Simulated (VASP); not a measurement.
Runs of VASP 6.6.1 on MnO (rock salt type). The structure is that of space group Fm-3m (No. 225), or close to it. The cells are those of the table. 

```csv
level,cell,k mesh,smearing,gap on the mesh (eV),pressure (GPa)
PBE,"a = 2.903 Å, angles 60.0°, 2 atoms",23 × 23 × 23,fermi-dirac 0.0612256 eV,none,0.9
PBE,"a = 2.922 Å, angles 60.0°, 2 atoms",23 × 23 × 23,fermi-dirac 0.0612256 eV,none,-3.8
r2SCAN,"a = 2.912 Å, angles 60.0°, 2 atoms",14 × 14 × 14,fermi-dirac 0.1 eV,none,-2.6
PBE,"a = 2.863 Å, angles 60.0°, 2 atoms",23 × 23 × 23,fermi-dirac 0.0612256 eV,none,(a)
r2SCAN,"a = 2.941 Å, angles 60.0°, 2 atoms",14 × 14 × 14,fermi-dirac 0.1 eV,none,(b)
PBE,"a = 2.960 Å, angles 60.0°, 2 atoms",23 × 23 × 23,fermi-dirac 0.0612256 eV,none,(c)
r2SCAN,"a = 2.883 Å, angles 60.0°, 2 atoms",14 × 14 × 14,fermi-dirac 0.1 eV,none,4.9
PBE,"a = 2.883 Å, angles 60.0°, 2 atoms",23 × 23 × 23,fermi-dirac 0.0612256 eV,none,6.2
PBE,"a = 2.941 Å, angles 60.0°, 2 atoms",23 × 23 × 23,fermi-dirac 0.0612256 eV,none,-8.0
```

Alike in all rows: task single point; potentials or basis VASP PAW PBE potentials, release 64 (Mn_pv, O); no spin polarisation; cutoff (eV) 520.

Question: Fill in the values left out.

Answer: (a) 12.1; (b) -9.1; (c) -11.8.

Caveats: an odd number of electrons without spin polarisation forces a metal; a magnetic or distorted state may lie lower; the run has no spin polarisation; semilocal functionals often make such compounds metallic where correlation or magnetic order opens a gap, which also shifts bond lengths; the cell stands under tension (at least some runs); the PAW data sets were made with another functional, which shifts forces and pressure a little (at least some runs); the cell stands under pressure (at least some runs).

A gap of «none» marks levels without a gap at the run's occupations.

Wall time of the runs with 2 atoms in the input: PBE single point (6 runs), 2.1 to 2.8 min each; r2SCAN single point (3 runs), 2.3 to 2.7 min each. They ran on one MPI rank of Intel Xeon 8259CL. Launch command: `mpirun -np 1 vasp_std > vasp.out`. This isn't a like-for-like benchmark. The hosts were shared with other jobs, which can slow a run.
